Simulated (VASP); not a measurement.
# Li (Fm-3m) in VASP: single point with PBEsol

Aim: the single point of Li with PBEsol.

All numbers are computed with VASP 6.6.1; they aren't measurements. Logs are shortened: lines on timing, memory, paths and dates and some standing lists are left out, and cuts for length are marked.

### 1 The cell of the first run

It takes space group Fm-3m (No. 225, cubic). Conventional cell: a = 4.404 Å, b = 4.404 Å, c = 4.404 Å, α = 90.00°, β = 90.00°, γ = 90.00°. Within 4.1 Å of Li (site symmetry m-3m) lie 12 Li at 3.11 Å.

This isn't the form of Li at room conditions, which is bcc.

### 2 Single point, PBEsol

INCAR reads:

```
SYSTEM = Li
PREC     = Accurate       ! precision mode
ENCUT    = 750            ! plane-wave cutoff, eV
EDIFF    = 1E-6           ! SCF threshold, eV
ISMEAR   = -1             ! smearing method
SIGMA    = 0.1            ! smearing width, eV
LREAL    = .False.        ! projectors in reciprocal space
LASPH    = .True.         ! aspherical terms in the spheres
NELM     = 120            ! most SCF steps
ALGO     = Normal         ! electronic algorithm
ISIF     = 2              ! what is computed and relaxed
LWAVE    = .False.        ! write WAVECAR
LCHARG   = .False.        ! write CHGCAR
GGA      = PS             ! functional
NBANDS   = 8              ! bands
GGA_COMPAT= .False.
```

KPOINTS reads:

```
Automatic mesh
0
Gamma
  10 10 10
  0 0 0
```

POSCAR reads:

```
Li
1.0
    0.0000000000      2.2020000000      2.2020000000
    2.2020000000      0.0000000000      2.2020000000
    2.2020000000      2.2020000000      0.0000000000
Li
1
Direct
    0.0000000000      0.0000000000      0.0000000000
```

Potentials or basis: VASP PAW PBE potentials, release 64 (Li_sv).

Command:

```
> cat potpaw_PBE.64/Li_sv/POTCAR > POTCAR
> mpirun -np 1 vasp_std > vasp.out
```

OUTCAR:

```text
SYSTEM = Li
   PREC = Accurate
   ENCUT = 750
   EDIFF = 1E-6
   ISMEAR = -1
   LREAL = .False.
   LASPH = .True.
   NELM = 120
   ISIF = 2
   GGA = PS

 ion  position               nearest neighbor table
   1  0.000  0.000  0.000-

  LATTYP: Found a face centered cubic cell.
 ALAT       =     4.4040000000

  Lattice vectors:

 A1 = (   0.0000000000,   2.2020000000,   2.2020000000)
 A2 = (   2.2020000000,   0.0000000000,   2.2020000000)
 A3 = (   2.2020000000,   2.2020000000,   0.0000000000)

Analysis of symmetry for initial positions (statically):
=====================================================================
 Subroutine PRICEL returns:
 Original cell was already a primitive cell.

 Routine SETGRP: Setting up the symmetry group for a
 face centered cubic supercell.

 Subroutine GETGRP returns: Found 48 space group operations
 (whereof 48 operations were pure point group operations)
 out of a pool of 48 trial point group operations.

The static configuration has the point symmetry O_h .

Analysis of symmetry for dynamics (positions and initial velocities):
=====================================================================
 Subroutine PRICEL returns:
 Original cell was already a primitive cell.

 Routine SETGRP: Setting up the symmetry group for a
 face centered cubic supercell.

 Subroutine GETGRP returns: Found 48 space group operations
 (whereof 48 operations were pure point group operations)
 out of a pool of 48 trial point group operations.

The dynamic configuration has the point symmetry O_h .

 Subroutine INISYM returns: Found 48 space group operations
 (whereof 48 operations are pure point group operations),
 and found     1 'primitive' translations

----------------------------------------------------------------------------------------

                                     Primitive cell

  volume of cell :      21.3541

  direct lattice vectors                    reciprocal lattice vectors
     0.000000000  2.202000000  2.202000000    -0.227066303  0.227066303  0.227066303
     2.202000000  0.000000000  2.202000000     0.227066303 -0.227066303  0.227066303
     2.202000000  2.202000000  0.000000000     0.227066303  0.227066303 -0.227066303

  length of vectors
     3.114098264  3.114098264  3.114098264     0.393290374  0.393290374  0.393290374

  position of ions in fractional coordinates (direct lattice)
     0.000000000  0.000000000  0.000000000

  ion indices of the primitive-cell ions
   primitive index   ion index
                 1           1

----------------------------------------------------------------------------------------

 KPOINTS: Automatic mesh

Automatic generation of k-mesh.
 Grid dimensions read from file:
 generate k-points for:   10   10   10

 Generating k-lattice:

  Cartesian coordinates                     Fractional coordinates (reciprocal lattice)
    -0.022706630  0.022706630  0.022706630     0.100000000  0.000000000  0.000000000
     0.022706630 -0.022706630  0.022706630     0.000000000  0.100000000  0.000000000
     0.022706630  0.022706630 -0.022706630     0.000000000  0.000000000  0.100000000

  Length of vectors
     0.039329037  0.039329037  0.039329037

  Shift w.r.t. Gamma in fractional coordinates (k-lattice)
     0.000000000  0.000000000  0.000000000

 Subroutine IBZKPT returns following result:
 ===========================================

 Found     47 irreducible k-points:

 Following reciprocal coordinates:
            Coordinates               Weight
  0.000000  0.000000  0.000000      1.000000
  0.100000  0.000000  0.000000      8.000000
  0.200000  0.000000  0.000000      8.000000
  0.300000  0.000000  0.000000      8.000000
  0.400000  0.000000  0.000000      8.000000
  0.500000  0.000000  0.000000      4.000000
[... 16 lines left out ...]
  0.300000  0.300000  0.000000      6.000000
  0.400000  0.300000  0.000000     24.000000
 [... further k-points ...]
   k-points           NKPTS =     47   k-points in BZ     NKDIM =     47   number of bands    NBANDS=      8
   number of dos      NEDOS =    301   number of ions     NIONS =      1
   total plane-waves  NPLWV =  21952
   dimension x,y,z NGX =    28 NGY =   28 NGZ =   28
   dimension x,y,z NGXF=    56 NGYF=   56 NGZF=   56
   ions per type =               1
   NGX,Y,Z   is equivalent  to a cutoff of  14.95, 14.95, 14.95 a.u.
   NGXF,Y,Z  is equivalent  to a cutoff of  29.90, 29.90, 29.90 a.u.
 SYSTEM =  Li
   PREC   = accura    normal or accurate (medium, high low for compatibility)
   ISTART =      0    job   : 0-new  1-cont  2-samecut
   ICHARG =      2    charge: 1-file 2-atom 10-const
   ISPIN  =      1    spin polarized calculation?
   LNONCOLLINEAR =      F non collinear calculations
   LSORBIT =      F    spin-orbit coupling
   LASPH  =      T    aspherical Exc in radial PAW
   ENCUT  =  750.0 eV  55.12 Ry    7.42 a.u.   6.95  6.95  6.95*2*pi/ulx,y,z
   NELM   =    120;   NELMIN=  2; NELMDL= -5     # of ELM steps
   EDIFF  = 0.1E-05   stopping-criterion for ELM
   LREAL  =      F    real-space projection
   EDIFFG = 0.1E-04   stopping-criterion for IOM
   NSW    =      0    number of steps for IOM
   IBRION =     -1    ionic relax: 0-MD 1-quasi-New 2-CG
   NFREE  =      0    steps in history (QN), initial steepest desc. (CG)
   ISIF   =      2    stress and relaxation
   ISYM   =      2    0-nonsym 1-usesym 2-fastsym
   POTIM  = 0.5000    time-step for ionic-motion
   TEBEG  =    0.0;   TEEND  =   0.0 temperature during run
   PSTRESS=    0.0 pullay stress
   NELECT =       3.0000    total number of electrons
   NUPDOWN=      -1.0000    fix difference up-down
   EMIN   =  10.00;   EMAX   =-10.00  energy-range for DOS
   EFERMI =   0.00;   METHOD = LEGACY
   ISMEAR =    -1;   SIGMA  =   0.10  broadening in eV -4-tet -1-fermi 0-gaus
   EFERMI_NEDOS =   21; number of points for ismear=-14 and -15
   IALGO  =     38    algorithm
   IMIX   =      4    mixing-type and parameters
     AMIX     =   0.40;   BMIX     =  1.00
     AMIX_MAG =   1.60;   BMIX_MAG =  1.00
  volume/ion in A,a.u.               =      21.35       144.10
  Fermi-wavevector in a.u.,A,eV,Ry     =   0.851049  1.608250  9.854489  0.724285
  Thomas-Fermi vector in A             =   1.967122
   LORBIT       =      0    0 simple, 1 ext, 2 COOP (PROOUT), +10 PAW based schemes
   GGA     = PS    functional components
   LHFCALC =     F    Hartree Fock is set to
   AEXX    =    0.0000 exact exchange contribution
   IVDW    =     0    specifies the selected vdW correction
   LEPSILON=     F    determine dielectric tensor
   LRPA    =     F    only Hartree local field effects (RPA)
 non-spin polarized calculation
  energy-cutoff  :      750.00
  volume of cell :       21.35
 maximum number of plane-waves:      1010
   NGX = 13   NGY = 13   NGZ = 13

 number of electron       2.9999998 magnetization

 Free energy of the ion-electron system (eV)
  ---------------------------------------------------
  ext. energy  EPLUGINS =         0.00000000
  ---------------------------------------------------
  free energy    TOTEN  =        -1.97404852 eV

  energy without entropy =       -1.95702167  energy(sigma->0) =       -1.96553510

 E-fermi :   0.4231     XC(G=0):  -6.8919

 val. band max:        0.2527568649   @ k =  -0.4000   0.1000   0.0000
 cond. band min:       0.4565715444   @ k =   0.5000   0.3000   0.1000
 fundamental gap:      0.2038146795
 Fermi energy:         0.4231403211

 k-point     1 :       0.0000    0.0000    0.0000
  band No.  band energies     occupation
      1     -45.5075      2.00000
      2      -3.0119      2.00000
      3      14.3458      0.00000
      4      14.3458      0.00000
      5      14.3458      0.00000
      6      18.1047      0.00000
      7      18.1047      0.00000
      8      18.1047      0.00000

 k-point     2 :       0.1000    0.0000    0.0000
  band No.  band energies     occupation
      1     -45.5060      2.00000
      2      -2.8363      2.00000
      3      12.6344      0.00000
      4      13.9896      0.00000
      5      13.9896      0.00000
      6      17.3315      0.00000
      7      18.7394      0.00000
      8      18.7394      0.00000

 k-point     3 :       0.2000    0.0000    0.0000
  band No.  band energies     occupation
      1     -45.5022      2.00000
      2      -2.3105      2.00000
      3       9.6389      0.00000
      4      13.3909      0.00000
      5      13.3909      0.00000
      6      17.6360      0.00000
      7      19.1294      0.00000
      8      19.1294      0.00000

 k-point     4 :       0.3000    0.0000    0.0000
  band No.  band energies     occupation
      1     -45.4974      2.00000
      2      -1.4435      2.00000
      3       6.8055      0.00000
      4      12.9530      0.00000
      5      12.9531      0.00000
      6      17.7607      0.00000
      7      17.8943      0.00000
      8      17.8943      0.00000

 k-point     5 :       0.4000    0.0000    0.0000
  band No.  band energies     occupation
      1     -45.4935      2.00000
      2      -0.3107      1.99870
      3       4.4534      0.00000
      4      12.7389      0.00000
      5      12.7389      0.00000
      6      16.8813      0.00000
      7      16.8813      0.00000
      8      17.3206      0.00000
[... 177 lines left out ...]
 k-point    22 :      -0.2000    0.2000    0.0000
  band No.  band energies     occupation
      1     -45.4958      2.00000
      2      -1.1314      2.00000
      3       7.4066      0.00000
      4       9.4449      0.00000
      5      13.2516      0.00000
      6      16.3457      0.00000
      7      18.9329      0.00000
      8      19.0539      0.00000

 k-point    23 :       0.3000    0.3000    0.0000
  band No.  band energies     occupation
      1     -45.4941      2.00000
      2      -0.8837      2.00000
      3       9.8002      0.00000
      4       9.8002      0.00000
      5      10.1901      0.00000
      6      12.0076      0.00000
      7      14.9330      0.00000
      8      25.3364      0.00000

 k-point    24 :       0.4000    0.3000    0.0000
  band No.  band energies     occupation
      1     -45.4911      2.00000
      2      -0.0039      1.97243
      3       7.6427      0.00000
      4       8.8180      0.00000
      5       9.4364      0.00000
      6      12.7554      0.00000
      7      15.3710      0.00000
      8      24.8748      0.00000

 [... further k-points ...]

------------------------ aborting loop because EDIFF is reached ----------------------------------------

  FORCE on cell =-STRESS in cart. coord.  units (eV):
  Direction    XX          YY          ZZ          XY          YZ          ZX
  --------------------------------------------------------------------------------------
  -------------------------------------------------------------------------------------
  Total       -0.1029833     -0.1029833     -0.1029833      0.0000000      0.0000000      0.0000000
  in kB       -7.7267229     -7.7267229     -7.7267229      0.0000000      0.0000000      0.0000000
  external PRESSURE =      -7.7267229 kB  Pullay stress =       0.0000000 kB

 VOLUME and BASIS-vectors are now :
 -----------------------------------------------------------------------------
  energy-cutoff  :      750.00
  volume of cell :       21.35
      direct lattice vectors                 reciprocal lattice vectors
     0.000000000  2.202000000  2.202000000    -0.227066303  0.227066303  0.227066303
     2.202000000  0.000000000  2.202000000     0.227066303 -0.227066303  0.227066303
     2.202000000  2.202000000  0.000000000     0.227066303  0.227066303 -0.227066303

 POSITION                                       TOTAL-FORCE (eV/Angst)
 -----------------------------------------------------------------------------------
      0.00000      0.00000      0.00000         0.000000     -0.000000     -0.000000
 -----------------------------------------------------------------------------------
    total drift:                               -0.000000     -0.000000     -0.000000

  FREE ENERGIE OF THE ION-ELECTRON SYSTEM (eV)
  ---------------------------------------------------
  free  energy   TOTEN  =        -1.9740485224 eV

  energy  without entropy=       -1.9570216743  energy(sigma->0) =       -1.96553510
```

Run time: 7 s. Hardware: 1 thread of AMD EPYC 7R13 (Zen 3), shared host; peak memory 0.12 GiB.

Results:

```yaml
Free_energy: -1.9740 eV
Pressure: -0.8 GPa
Band_gap_on_the_k_mesh: zero (an odd number of electrons rules out a gap without spin polarisation)
```

Levels at points of the mesh, in eV from the Fermi level:
| k point | band 1 | band 2 | band 3 | band 4 | band 5 | band 6 |
| --- | --- | --- | --- | --- | --- | --- |
| (0.00, 0.00, 0.00) | -45.93 | -3.44 | 13.92 | 13.92 | 13.92 | 17.68 |
| (0.50, 0.00, 0.00) | -45.92 | 0.07 | 2.82 | 12.26 | 12.26 | 16.09 |
| (0.50, 0.50, 0.00) | -45.91 | 1.56 | 4.58 | 8.22 | 8.22 | 10.35 |

Caveat: the PAW data sets were made with another functional, which shifts forces and pressure a little.

The gap in the log of VASP goes by the Fermi energy; the results here count the filled bands.